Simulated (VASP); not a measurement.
**Al2VN3: relaxation of cell and atoms with PBE**

The system is Al2VN3.

```
Al V N
1.0
     2.85862    0.00000    0.00000
    -1.42931    2.47564    0.00000
     0.00000    0.00000    7.22094
Al V N
2 1 3
Cartesian
  0.0000 1.6504 2.4309
  1.4293 0.8252 4.7900
  0.0000 0.0000 0.0000
  0.0000 1.6504 5.9304
  1.4293 0.8252 1.2905
  0.0000 0.0000 3.6105
```

```json
{
  "Program": "VASP 6.6.1",
  "Task": "relaxation of cell and atoms",
  "Functional": "PBE",
  "Potentials or basis": "VASP PAW PBE potentials, release 64 (Al, V_sv, N)",
  "Cutoff": "600 eV",
  "k mesh": "18 × 18 × 6",
  "Occupations": "gaussian, width 0.1 eV",
  "Spin": "no spin polarisation",
  "Dipole correction": "no",
  "Further INCAR settings": "ALGO = Normal; EDIFF = 1e-07; IBRION = 2; EDIFFG = -0.01; NSW = 100; ISIF = 3"
}
```

```
Relaxed volume                        : 8.52 Å³/atom
Relaxed cell                          : a = 2.858 Å, b = 2.858 Å, c = 7.227 Å, α = 90.00°, β = 90.00°, γ = 120.00°
Space group after relaxing (to 0.1 Å) : P-3m1 (No. 164)
Energy gained by relaxing             : 0.1 meV/atom
Ionic steps                           : 5
Pressure after relaxing               : 0.0 GPa
Band gap on the k mesh                : zero (bands 17 and 18 overlap by 0.79 eV)
```

The path:
```csv
step,energy change (eV),largest force (eV/Å),pressure (GPa),volume (Å³)
1,0.0000,0.0873,0.07,51.10
2,-0.0003,0.0580,-0.12,51.13
3,-0.0003,0.0453,-0.08,51.12
4,-0.0004,0.0135,0.02,51.10
5,-0.0004,0.0006,-0.02,51.11
```

Final structure:
```cif
data_structure
_symmetry_space_group_name_H-M 'P 1'
_symmetry_Int_Tables_number 1
_cell_length_a 2.8575
_cell_length_b 2.8575
_cell_length_c 7.2272
_cell_angle_alpha 90.000
_cell_angle_beta 90.000
_cell_angle_gamma 120.000
_cell_volume 51.11
loop_
_atom_site_label
_atom_site_type_symbol
_atom_site_fract_x
_atom_site_fract_y
_atom_site_fract_z
_atom_site_occupancy
Al1 Al 0.33333 0.66667 0.33684 1
Al2 Al 0.66667 0.33333 0.66316 1
V1 V 0.00000 0.00000 0.00000 1
N1 N 0.33333 0.66667 0.82070 1
N2 N 0.66667 0.33333 0.17930 1
N3 N 0.00000 0.00000 0.50000 1
```

Levels at points of the mesh, in eV from the Fermi level:
| k point | band 13 | band 14 | band 15 | band 16 | band 17 | band 18 | band 19 | band 20 | band 21 |
| --- | --- | --- | --- | --- | --- | --- | --- | --- | --- |
| (0.00, 0.00, 0.00) | -2.45 | -1.86 | -1.63 | -1.63 | -0.35 | -0.17 | -0.17 | 2.30 | 2.30 |
| (0.50, 0.00, 0.00) | -4.24 | -4.07 | -3.64 | -2.75 | -1.84 | 1.30 | 1.47 | 2.58 | 3.23 |
| (0.00, 0.00, 0.50) | -2.11 | -2.11 | -1.98 | -1.98 | -0.15 | -0.15 | 0.08 | 2.35 | 2.35 |
| (0.50, 0.00, 0.50) | -4.81 | -3.85 | -3.35 | -3.34 | -1.44 | 1.30 | 1.62 | 2.71 | 3.79 |

It took 21 min on 1 thread of Oxide Virtual Turin-like Processor, on a shared host, peak memory 0.36 GiB.

Caveat: the run has no spin polarisation. With open d or f shells a metallic result of PBE can be an artefact of self-interaction; +U or a hybrid may open a gap.
